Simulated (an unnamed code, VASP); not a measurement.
# One calculation of BN, two programs

```
B N
1.0
     2.42833    0.00000    0.00000
    -1.21416    2.10299    0.00000
     0.00000    0.00000    6.49335
B N
2 2
Direct
  0.33333 0.66667 0.25000
  0.66667 0.33333 0.75000
  0.33333 0.66667 0.75000
  0.66667 0.33333 0.25000
```

Alike in both runs: task single point; functional LDA; k mesh 12 × 12 × 4; occupations gaussian, width 0.05 eV; no spin polarisation.

```csv
,VASP,unnamed code
version,VASP 6.6.1,unnamed code
potentials or method,"VASP PAW LDA potentials, release 64 (B, N), cutoff 520 eV","scalar-relativistic, plane waves, PAW"
valence electrons in the cell,16,16
```

|  | VASP | unnamed code | unnamed code less VASP |
| --- | --- | --- | --- |
| gap on the k mesh at the Fermi level (eV) | 4.17 | 4.19 | +0.014 |
| least direct gap on the mesh (eV) | 4.66 | 4.67 | +0.014 |
| pressure (GPa) | 21.3 | 20.7 | -0.64 |
| traceless stress, the component that is largest in VASP (GPa) | -21.43 | -20.57 | +0.858 |

LDA's correlation is that of Perdew and Zunger in VASP and of Perdew and Wang (1992) in the unnamed code.

Cost of the runs:

- unnamed code: 1.2 s of wall time on 1 thread of an Intel Xeon 6975P-C (Granite Rapids), started by `dft run input.yaml --threads 1 --pin off --max-ram 2048MiB --backend cpu --events-out ev --progress --plain --runs-dir out`.

Each time is that of a single run on a shared host, so it is rough. A run may also have computed things that aren't shown. The unnamed code was a development build.
